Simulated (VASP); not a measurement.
# InSb in VASP: single point with PBE+D3(BJ)

Aim: the single point of InSb with PBE+D3(BJ).

Everything below comes from runs of VASP 6.6.1. Logs are shortened: lines on timing, memory, paths and dates and some standing lists are left out, and cuts for length are marked.

## 1. The cell of the first run

The cell holds a slab with vacuum, 12 atoms: a = 9.259 Å, b = 6.547 Å, c = 25.093 Å, α = 90.00°, β = 90.00°, γ = 90.00°.

## 2. Single point, PBE+D3(BJ)

Contents of INCAR:

```
SYSTEM = InSb
  PREC = Accurate
  ENCUT = 400
  EDIFF = 1E-6
  ISMEAR = 0
  SIGMA = 0.1
  LREAL = .False.
  LASPH = .True.
  NELM = 120
  ALGO = Normal
  ISIF = 2
  LWAVE = .False.
  LCHARG = .True.
  LDIPOL = .True.
  IDIPOL = 3
  DIPOL = 0.5 0.5 0.410
  GGA = PE
  IVDW = 12
  LELF = .True.
  LVHAR = .True.
  LVACPOTAV = .True.
  NBANDS = 66
  GGA_COMPAT = .False.
  NELMDL = -8
```

Contents of KPOINTS:

```
Automatic mesh
0
Gamma
  2 3 1
  0 0 0
```

Contents of POSCAR:

```
InSb
1.0
    9.2586444710      0.0000000000      0.0000000000
    0.0000000000      6.5468502901      0.0000000000
    0.0000000000      0.0000000000     25.0925222355
In Sb
6 6
Direct
    0.2500000000      0.5000000000      0.3188200821
    0.7500000000      0.5000000000      0.3188200821
    0.5004211495      0.0721305607      0.4233282989
    0.0007378703      0.0709860946      0.4231021641
    0.7506878370      0.4966148957      0.4777859678
    0.2513991759      0.4975371458      0.4782780574
    0.5000000000      0.2500000000      0.3188200821
    0.0000000000      0.2500000000      0.3188200821
    0.7503020536      0.8191848425      0.4006796503
    0.2508304757      0.8187646822      0.4008297401
    0.0011978000      0.2985714677      0.5195500461
    0.5012271429      0.2986074158      0.5202169909
```

Potentials or basis: VASP PAW PBE potentials, release 64 (In_d, Sb).

Command:

```sh
$ cat potpaw_PBE.64/In_d/POTCAR potpaw_PBE.64/Sb/POTCAR > POTCAR
$ mpirun -np 1 vasp_std > vasp.out
```

OUTCAR:

```text
SYSTEM = InSb
   PREC = Accurate
   ENCUT = 400
   EDIFF = 1E-6
   ISMEAR = 0
   LREAL = .False.
   LASPH = .True.
   NELM = 120
   ISIF = 2
   GGA = PE
   IVDW = 12
   NELMDL = -8
 IVDW          = 12

 ion  position               nearest neighbor table
   1  0.250  0.500  0.319-   7 2.83   8 2.83  10 2.93   6 4.00
   2  0.750  0.500  0.319-   7 2.83   8 2.83   9 2.93   5 3.99
   3  0.500  0.072  0.423-  12 2.85   7 2.87  10 2.90   9 2.90   5 3.87   6 3.87
   4  0.001  0.071  0.423-  11 2.84   8 2.87  10 2.90   9 2.90   5 3.87   6 3.89
   5  0.751  0.497  0.478-  12 2.85  11 2.86   9 2.86   3 3.87   4 3.87   2 3.99
   6  0.251  0.498  0.478-  11 2.85  12 2.86  10 2.86   3 3.87   4 3.89   1 4.00
   7  0.500  0.250  0.319-   1 2.83   2 2.83   3 2.87
   8  0.000  0.250  0.319-   1 2.83   2 2.83   4 2.87
   9  0.750  0.819  0.401-   5 2.86   4 2.90   3 2.90   2 2.93
  10  0.251  0.819  0.401-   6 2.86   4 2.90   3 2.90   1 2.93
  11  0.001  0.299  0.520-   4 2.84   6 2.85   5 2.86
  12  0.501  0.299  0.520-   3 2.85   5 2.85   6 2.86

  LATTYP: Found a simple orthorhombic cell.
 ALAT       =     6.5468502901
 B/A-ratio  =     1.4142135624
 C/A-ratio  =     3.8327624924

  Lattice vectors:

 A1 = (   0.0000000000,  -6.5468502901,   0.0000000000)
 A2 = (   9.2586444710,   0.0000000000,   0.0000000000)
 A3 = (   0.0000000000,   0.0000000000,  25.0925222355)

Analysis of symmetry for initial positions (statically):
=====================================================================
 Subroutine PRICEL returns:
 Original cell was already a primitive cell.

 Routine SETGRP: Setting up the symmetry group for a
 simple orthorhombic supercell.

 Subroutine GETGRP returns: Found  1 space group operations
 (whereof  1 operations were pure point group operations)
 out of a pool of  8 trial point group operations.

The static configuration has the point symmetry C_1 .

Analysis of symmetry for dynamics (positions and initial velocities):
=====================================================================
 Subroutine PRICEL returns:
 Original cell was already a primitive cell.

 Routine SETGRP: Setting up the symmetry group for a
 simple orthorhombic supercell.

 Subroutine GETGRP returns: Found  1 space group operations
 (whereof  1 operations were pure point group operations)
 out of a pool of  8 trial point group operations.

The dynamic configuration has the point symmetry C_1 .

 Subroutine INISYM returns: Found  1 space group operations
 (whereof  1 operations are pure point group operations),
 and found     1 'primitive' translations

----------------------------------------------------------------------------------------

                                     Primitive cell

  volume of cell :    1520.9822

  direct lattice vectors                    reciprocal lattice vectors
     9.258644471  0.000000000  0.000000000     0.108007171  0.000000000  0.000000000
     0.000000000  6.546850290  0.000000000     0.000000000  0.152745207  0.000000000
     0.000000000  0.000000000 25.092522235     0.000000000  0.000000000  0.039852510

  length of vectors
     9.258644471  6.546850290 25.092522235     0.108007171  0.152745207  0.039852510

  position of ions in fractional coordinates (direct lattice)
     0.250000000  0.500000000  0.318820082
     0.750000000  0.500000000  0.318820082
     0.500421149  0.072130561  0.423328299
     0.000737870  0.070986095  0.423102164
     0.750687837  0.496614896  0.477785968
     0.251399176  0.497537146  0.478278057
     0.500000000  0.250000000  0.318820082
     0.000000000  0.250000000  0.318820082
     0.750302054  0.819184843  0.400679650
     0.250830476  0.818764682  0.400829740
     0.001197800  0.298571468  0.519550046
     0.501227143  0.298607416  0.520216991

  ion indices of the primitive-cell ions
   primitive index   ion index
                 1           1
                 2           2
                 3           3
                 4           4
                 5           5
                 6           6
                 7           7
                 8           8
                 9           9
                10          10
                11          11
                12          12

----------------------------------------------------------------------------------------

 KPOINTS: Automatic mesh

Automatic generation of k-mesh.
 Grid dimensions read from file:
 generate k-points for:    2    3    1

 Generating k-lattice:

  Cartesian coordinates                     Fractional coordinates (reciprocal lattice)
     0.054003586  0.000000000  0.000000000     0.500000000  0.000000000  0.000000000
     0.000000000  0.050915069  0.000000000     0.000000000  0.333333333  0.000000000
     0.000000000  0.000000000  0.039852510     0.000000000  0.000000000  1.000000000

  Length of vectors
     0.054003586  0.050915069  0.039852510

  Shift w.r.t. Gamma in fractional coordinates (k-lattice)
     0.000000000  0.000000000  0.000000000

 Subroutine IBZKPT returns following result:
 ===========================================

 Found      4 irreducible k-points:

 Following reciprocal coordinates:
            Coordinates               Weight
  0.000000  0.000000  0.000000      1.000000
  0.500000  0.000000  0.000000      1.000000
  0.000000  0.333333  0.000000      2.000000
  0.500000  0.333333  0.000000      2.000000
   k-points           NKPTS =      4   k-points in BZ     NKDIM =      4   number of bands    NBANDS=     66
   number of dos      NEDOS =    301   number of ions     NIONS =     12
   total plane-waves  NPLWV = 483840
   dimension x,y,z NGX =    60 NGY =   48 NGZ =  168
   dimension x,y,z NGXF=   120 NGYF=   96 NGZF=  336
   ions per type =               6   6
   NGX,Y,Z   is equivalent  to a cutoff of  10.77, 12.19, 11.13 a.u.
   NGXF,Y,Z  is equivalent  to a cutoff of  21.55, 24.38, 22.26 a.u.
 SYSTEM =  InSb
   PREC   = accura    normal or accurate (medium, high low for compatibility)
   ISTART =      0    job   : 0-new  1-cont  2-samecut
   ICHARG =      2    charge: 1-file 2-atom 10-const
   ISPIN  =      1    spin polarized calculation?
   LNONCOLLINEAR =      F non collinear calculations
   LSORBIT =      F    spin-orbit coupling
   LASPH  =      T    aspherical Exc in radial PAW
   ENCUT  =  400.0 eV  29.40 Ry    5.42 a.u.  15.10 10.68 40.92*2*pi/ulx,y,z
   NELM   =    120;   NELMIN=  2; NELMDL= -8     # of ELM steps
   EDIFF  = 0.1E-05   stopping-criterion for ELM
   LREAL  =      F    real-space projection
   EDIFFG = 0.1E-04   stopping-criterion for IOM
   NSW    =      0    number of steps for IOM
   IBRION =     -1    ionic relax: 0-MD 1-quasi-New 2-CG
   NFREE  =      0    steps in history (QN), initial steepest desc. (CG)
   ISIF   =      2    stress and relaxation
   ISYM   =      2    0-nonsym 1-usesym 2-fastsym
   POTIM  = 0.5000    time-step for ionic-motion
   TEBEG  =    0.0;   TEEND  =   0.0 temperature during run
   PSTRESS=    0.0 pullay stress
   NELECT =     108.0000    total number of electrons
   NUPDOWN=      -1.0000    fix difference up-down
   EMIN   =  10.00;   EMAX   =-10.00  energy-range for DOS
   EFERMI =   0.00;   METHOD = LEGACY
   ISMEAR =     0;   SIGMA  =   0.10  broadening in eV -4-tet -1-fermi 0-gaus
   EFERMI_NEDOS =   21; number of points for ismear=-14 and -15
   IALGO  =     38    algorithm
   IMIX   =      4    mixing-type and parameters
     AMIX     =   0.40;   BMIX     =  1.00
     AMIX_MAG =   1.60;   BMIX_MAG =  1.00
  volume/ion in A,a.u.               =     126.75       855.34
  Fermi-wavevector in a.u.,A,eV,Ry     =   0.677914  1.281072  6.252797  0.459568
  Thomas-Fermi vector in A             =   1.755663
   LORBIT       =      0    0 simple, 1 ext, 2 COOP (PROOUT), +10 PAW based schemes
   GGA     = PE    functional components
   LHFCALC =     F    Hartree Fock is set to
   AEXX    =    0.0000 exact exchange contribution
   IVDW    =    12    specifies the selected vdW correction
   LEPSILON=     F    determine dielectric tensor
   LRPA    =     F    only Hartree local field effects (RPA)
 non-spin polarized calculation
 Gauss-broadening in eV      SIGMA  =   0.10
  energy-cutoff  :      400.00
  volume of cell :     1520.98
 maximum number of plane-waves:     27628
   NGX = 31   NGY = 21   NGZ = 81

 number of electron     107.9999982 magnetization

 dipolmoment           0.000000      0.000000      0.059408 electrons x Angstroem

 Free energy of the ion-electron system (eV)
  ---------------------------------------------------
  ext. energy  EPLUGINS =         0.00000000
  ---------------------------------------------------
  free energy    TOTEN  =       -38.09688789 eV

  energy without entropy =      -38.08470460  energy(sigma->0) =      -38.09079624

 E-fermi :  -1.8096     XC(G=0):  -2.9426

 val. band max:       -1.8832289245   @ k =   0.0000   0.0000   0.0000
 cond. band min:      -1.7071618783   @ k =   0.0000   0.3333   0.0000
 fundamental gap:      0.1760670462
 Fermi energy:        -1.8096408477

 k-point     1 :       0.0000    0.0000    0.0000
  band No.  band energies     occupation
      1     -16.5914      2.00000
      2     -16.5825      2.00000
      3     -16.5477      2.00000
      4     -16.5363      2.00000
      5     -16.5312      2.00000
      6     -16.5283      2.00000
[... 58 lines left out ...]
     65       0.9356      0.00000
     66       1.4138      0.00000

 k-point     2 :       0.5000    0.0000    0.0000
  band No.  band energies     occupation
      1     -16.5869      2.00000
      2     -16.5868      2.00000
      3     -16.5427      2.00000
      4     -16.5419      2.00000
      5     -16.5302      2.00000
      6     -16.5299      2.00000
[... 58 lines left out ...]
     65       1.4675      0.00000
     66       1.4791      0.00000

 k-point     3 :       0.0000    0.3333    0.0000
  band No.  band energies     occupation
      1     -16.5932      2.00000
      2     -16.5800      2.00000
      3     -16.5475      2.00000
      4     -16.5365      2.00000
      5     -16.5313      2.00000
      6     -16.5278      2.00000
[... 58 lines left out ...]
     65       1.2617      0.00000
     66       1.7267      0.00000

 k-point     4 :       0.5000    0.3333    0.0000
  band No.  band energies     occupation
      1     -16.5867      2.00000
      2     -16.5866      2.00000
      3     -16.5427      2.00000
      4     -16.5419      2.00000
      5     -16.5300      2.00000
      6     -16.5297      2.00000
[... 58 lines left out ...]
     65       1.8047      0.00000
     66       1.8106      0.00000

------------------------ aborting loop because EDIFF is reached ----------------------------------------

 Edisp (eV)   -2.44870

 E8    (eV) :    -1.2284

  FORCE on cell =-STRESS in cart. coord.  units (eV):
  Direction    XX          YY          ZZ          XY          YZ          ZX
  --------------------------------------------------------------------------------------
  -------------------------------------------------------------------------------------
  Total      -2.90945    -4.81921     0.02922     0.01673     0.07090    -0.03817
  in kB      -3.06477    -5.07648     0.03078     0.01762     0.07469    -0.04021
  external pressure =       -2.70 kB  Pullay stress =        0.00 kB

 VOLUME and BASIS-vectors are now :
 -----------------------------------------------------------------------------
  energy-cutoff  :      400.00
  volume of cell :     1520.98
      direct lattice vectors                 reciprocal lattice vectors
     9.258644471  0.000000000  0.000000000     0.108007171  0.000000000  0.000000000
     0.000000000  6.546850290  0.000000000     0.000000000  0.152745207  0.000000000
     0.000000000  0.000000000 25.092522235     0.000000000  0.000000000  0.039852510

 POSITION                                       TOTAL-FORCE (eV/Angst)
 -----------------------------------------------------------------------------------
      2.31466      3.27343      8.00000        -0.000160     -0.129744      0.679182
      6.94398      3.27343      8.00000        -0.000213     -0.128989      0.677249
      4.63322      0.47223     10.62237         0.002269      0.003547     -0.006553
      0.00683      0.46474     10.61670         0.000803     -0.000244     -0.009835
      6.95035      3.25126     11.98886         0.011169      0.006021      0.011691
      2.32762      3.25730     12.00120         0.006448     -0.000900     -0.007363
      4.62932      1.63671      8.00000         0.001338      0.115540     -0.679861
      0.00000      1.63671      8.00000         0.000822      0.121295     -0.696054
      6.94678      5.36308     10.05406        -0.001105      0.005107     -0.004563
      2.32235      5.36033     10.05783         0.001222      0.005348     -0.006385
      0.01109      1.95470     13.03682        -0.018063      0.001037      0.039694
      4.64068      1.95494     13.05356        -0.004528      0.001984      0.002800
 -----------------------------------------------------------------------------------
    total drift:                                0.002123     -0.003079     -0.002265

  FREE ENERGIE OF THE ION-ELECTRON SYSTEM (eV)
  ---------------------------------------------------
  free  energy   TOTEN  =       -40.5455901179 eV

  energy  without entropy=      -40.5334068269  energy(sigma->0) =      -40.53949847

 vacuum level on the upper side and lower side of the slab         2.635         2.458
```

Wall time 9 min (1 thread of Intel Xeon Platinum 8488C (Sapphire Rapids), shared host); peak memory 0.96 GiB.

What came out:

* Free energy: -40.5456 eV
* Largest force: 0.707 eV/Å
* Band gap on the k mesh: 0.18 eV
* Dispersion energy per atom: -0.204 eV

Forces in eV/Å, atoms in the order of the input:
```
In   0.000 -0.130  0.679
In   0.000 -0.129  0.677
In   0.002  0.004 -0.007
In   0.001  0.000 -0.010
In   0.011  0.006  0.012
In   0.006 -0.001 -0.007
Sb   0.001  0.116 -0.680
Sb   0.001  0.121 -0.696
Sb  -0.001  0.005 -0.005
Sb   0.001  0.005 -0.006
Sb  -0.018  0.001  0.040
Sb  -0.005  0.002  0.003
```

Caveat: semilocal functionals underestimate gaps, and a narrow one can read as zero; spin-orbit coupling is left out, which moves the levels of the heavy elements.
